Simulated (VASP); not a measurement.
CsPbCl3:

```
CELL_PARAMETERS angstrom
4.00316 2.31122 3.29556
-4.00316 2.31122 3.29556
0.00000 -4.62245 3.29556
ATOMIC_POSITIONS crystal
Cs 0.50000 0.50000 0.50000
Pb 0.00000 0.00000 0.00000
Cl 0.50000 0.01860 0.98140
Cl 0.01860 0.98140 0.50000
Cl 0.98140 0.50000 0.01860
```

* Program: VASP 6.6.1
* Task: relaxation of volume and atoms at fixed shape
* Functional: r2SCAN
* Potentials or basis: VASP PAW PBE potentials, release 64 (Cs_sv, Pb_d, Cl)
* Cutoff: 550 eV
* k mesh: 3 × 3 × 3
* Occupations: gaussian, width 0.01 eV
* Spin: no spin polarisation

At the start: pressure -0.3 GPa; volume 36.59 Å³/atom.

Q: How do energy, volume and symmetry change on relaxing?

A: Over 8 steps the energy falls by 2.4 meV/atom and the volume is 36.15 Å³/atom (-1.2 %); space group R32 (No. 155, to 0.1 Å) before, Pm-3m (No. 221, to 0.1 Å).

Step by step:
```csv
step,energy change (eV),largest force (eV/Å),pressure (GPa),volume (Å³)
1,0.0000,0.0466,-0.30,182.95
2,-0.0024,0.0454,-0.06,181.11
3,-0.0026,0.0450,0.03,180.51
4,-0.0029,0.0442,0.03,180.51
5,-0.0039,0.0417,0.02,180.53
6,-0.0057,0.0376,0.02,180.57
7,-0.0087,0.0278,0.02,180.63
8,-0.0119,0.0094,0.00,180.77
```

Final structure:
```cif
data_structure
_symmetry_space_group_name_H-M 'P 1'
_symmetry_Int_Tables_number 1
_cell_length_a 5.6544
_cell_length_b 5.6544
_cell_length_c 5.6544
_cell_angle_alpha 89.685
_cell_angle_beta 89.685
_cell_angle_gamma 89.685
_cell_volume 180.77
loop_
_atom_site_label
_atom_site_type_symbol
_atom_site_fract_x
_atom_site_fract_y
_atom_site_fract_z
_atom_site_occupancy
Cs1 Cs 0.50000 0.50000 0.50000 1
Pb1 Pb 0.00000 0.00000 0.00000 1
Cl1 Cl 0.50000 0.00372 0.99628 1
Cl2 Cl 0.00372 0.99628 0.50000 1
Cl3 Cl 0.99628 0.50000 0.00372 1
```

Caveat: the PAW data sets were made with another functional, which shifts forces and pressure a little.

Run time: the r2SCAN cell relaxation behind this (5 atoms in its input) took 13 min of wall time on one MPI rank of Intel Xeon Platinum 8488C (Sapphire Rapids). The command was `mpirun -np 1 vasp_std > vasp.out`. The host was shared with other jobs.
